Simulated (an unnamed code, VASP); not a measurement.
One calculation of Ge, two programs

INCAR

```
ALGO = Normal
DIPOL = 0.5 0.5 0.500
EDIFF = 1E-6
ENCUT = 520
GGA = CA
IDIPOL = 3
ISIF = 2
ISMEAR = 0
LASPH = True
LCHARG = False
LDIPOL = True
LREAL = False
LWAVE = False
NBANDS = 21
NELM = 100
PREC = Accurate
SIGMA = 0.1
```

The input KPOINTS:

```
k-points
0
Gamma
  12 12 1
```

The input POSCAR:

```
Ge
1.0
    3.7040000000      0.0000000000      0.0000000000
   -1.8520000000      3.2077580956      0.0000000000
    0.0000000000      0.0000000000     28.0000000000
Ge
2
Direct
    0.3333333333      0.6666666667      0.5025535714
    0.6666666667      0.3333333333      0.4974464286
```

Input for the unnamed code:

```yaml
crystal:
  lattice:
    - [3.704, 0.0, 0.0]
    - [-1.852, 3.2077580956, 0.0]
    - [0.0, 0.0, 28.0]
  atoms:
    - { symbol: Ge, position: [0.3333333333, 0.6666666667, 0.5025535714] }
    - { symbol: Ge, position: [0.6666666667, 0.3333333333, 0.4974464286] }
  periodic: [true, true, false]
basis:
  ecutwfc: 420
kpoints:
  mp_grid: { grid: [12, 12, 1] }
hamiltonian:
  xc: lda
  pseudopotentials: { kind: paw, paw: { folder: soft_1 } }
scf:
  occupations: { method: gaussian, width: 0.1 }
output:
  forces: true
  stress: true
  eigenvalues: true
```

Alike in both runs: task single point; functional LDA; k mesh 12 × 12 × 1; occupations gaussian, width 0.1 eV; no spin polarisation.

|  | VASP | unnamed code |
| --- | --- | --- |
| version | VASP 6.6.1 | unnamed code |
| potentials or method | VASP PAW LDA potentials, release 64 (Ge_d), cutoff 520 eV | scalar-relativistic, plane waves, PAW |
| valence electrons in the cell | 28 | 28 |

```csv
,VASP,unnamed code,unnamed code less VASP
gap on the k mesh at the Fermi level (eV),none,none,-
rms of the force components (eV/Å),0.309,0.309,-0.0001
```

LDA's correlation is that of Perdew and Zunger in VASP and of Perdew and Wang (1992) in the unnamed code. Atom by atom the forces differ by 0.000 eV/Å (rms over components). A gap of «none» marks a metal or a gap that the smearing closes.

Cost of the runs:

- unnamed code: 5.1 s of wall time on 1 thread of an Arm Neoverse V2, started by `dft run input.yaml --threads 1 --pin off --max-ram 3072MiB --backend cpu --events-out ev --progress --plain --runs-dir out`.

Each time is that of a single run on a host shared with other jobs, which can slow it. A run may also have computed things that aren't shown. The unnamed code was a development build. These times show the scale of the cost.
